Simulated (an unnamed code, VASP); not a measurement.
**GaOsF6: VASP beside the unnamed code**

POSCAR

```
GaOsF6
1.0
    3.5315035500      2.0389166500      2.4606771200
   -3.5315035500      2.0389166500      2.4606771200
    0.0000000000     -4.0778322800      2.4606771200
Os Ga F
1 1 6
Direct
    0.5000000000      0.5000000000      0.5000000000
    0.0000000000      0.0000000000      0.0000000000
    0.1993000000      0.2839000000      0.9179000000
    0.9179000000      0.1993000000      0.2839000000
    0.2839000000      0.9179000000      0.1993000000
    0.8007000000      0.7161000000      0.0821000000
    0.0821000000      0.8007000000      0.7161000000
    0.7161000000      0.0821000000      0.8007000000
```

File INCAR.step1:

```
  ALGO = Normal
  EDIFF = 1E-5
  ENCUT = 660
  GGA = PE
  GGA_COMPAT = False
  ISMEAR = -1
  LASPH = True
  LCHARG = False
  LREAL = False
  LWAVE = True
  NBANDS = 46
  NELM = 120
  PREC = Accurate
  SIGMA = 0.1
```

File INCAR.step2:

```
  ALGO = Normal
  EDIFF = 1E-6
  ENCUT = 660
  GGA_COMPAT = False
  ISIF = 2
  ISMEAR = -1
  ISTART = 1
  LASPH = True
  LCHARG = False
  LMIXTAU = True
  LREAL = False
  LWAVE = False
  METAGGA = R2SCAN
  NBANDS = 46
  NELM = 120
  PREC = Accurate
  SIGMA = 0.1
```

Contents of KPOINTS:

```
k-points
0
Gamma
  6 6 6
```

Input for the unnamed code:

```yaml
crystal:
  lattice:
    - [3.53150355, 2.03891665, 2.46067712]
    - [-3.53150355, 2.03891665, 2.46067712]
    - [0.0, -4.07783228, 2.46067712]
  atoms:
    - { symbol: Os, position: [0.5, 0.5, 0.5] }
    - { symbol: Ga, position: [0.0, 0.0, 0.0] }
    - { symbol: F, position: [0.1993, 0.2839, 0.9179] }
    - { symbol: F, position: [0.9179, 0.1993, 0.2839] }
    - { symbol: F, position: [0.2839, 0.9179, 0.1993] }
    - { symbol: F, position: [0.8007, 0.7161, 0.0821] }
    - { symbol: F, position: [0.0821, 0.8007, 0.7161] }
    - { symbol: F, position: [0.7161, 0.0821, 0.8007] }
  symmetry: { tolerance: 0.0003 }
kpoints:
  mp_grid: { grid: [6, 6, 6], shift: [0, 0, 0] }
  band_path:
    path:
      - [0.0, 0.0, 0.0]
      - [0.5, 0.0, 0.0]
      - [0.5, -0.5, 0.5]
      - [0.40941686, -0.59058314, 0.40941686]
    npoints: 17
magnetization:
  spin_polarized: false
scf:
  occupations: { method: fermi_dirac }
  lower_state_search: "off"
  max_iter: 200
hamiltonian:
  pseudopotentials: { kind: paw }
  xc: r2scan
basis:
  ecutwfc: 500
  fft_grid_basis: typed
output:
  forces: true
  stress: true
  eigenvalues: true
  bader: true
  populations: true
  elf: true
  write_potential: true
  volumetric_format: npy
  dos:
    e_range: [-12, 8]
    de: 0.05
    projected: { site_lists: { F: [F], Ga: [Ga], Os: [Os] } }
checkpoint:
  read: saved_state
```

Alike in both runs: task single point; functional r2SCAN; k mesh 6 × 6 × 6; no spin polarisation.

```csv
,VASP,unnamed code
version,VASP 6.6.1,unnamed code
potentials or method,"VASP PAW PBE potentials, release 64 (Os_sv_GW, Ga_d, F), cutoff 660 eV",PAW plane waves
occupations,"fermi-dirac, width 0.1 eV",fermi-dirac
valence electrons in the cell,71,71
```

The unnamed code gave:

| Item | Value |
| --- | --- |
| pressure (GPa) | 16.3 |
| traceless stress, the component that is largest in VASP (GPa) | 6.57 |
| rms of the force components (eV/Å) | 3.766 |

What did VASP give for the same quantities?

Pressure (GPa): 17.9; traceless stress, the component that is largest in VASP (GPa): 6.75; rms of the force components (eV/Å): 3.985.

VASP's potentials were made for PBE, not for r2SCAN. Atom by atom the forces differ by 0.219 eV/Å (rms over components). The unnamed code's warnings: structure snapped to symmetry.

Neither program's run includes spin-orbit coupling.
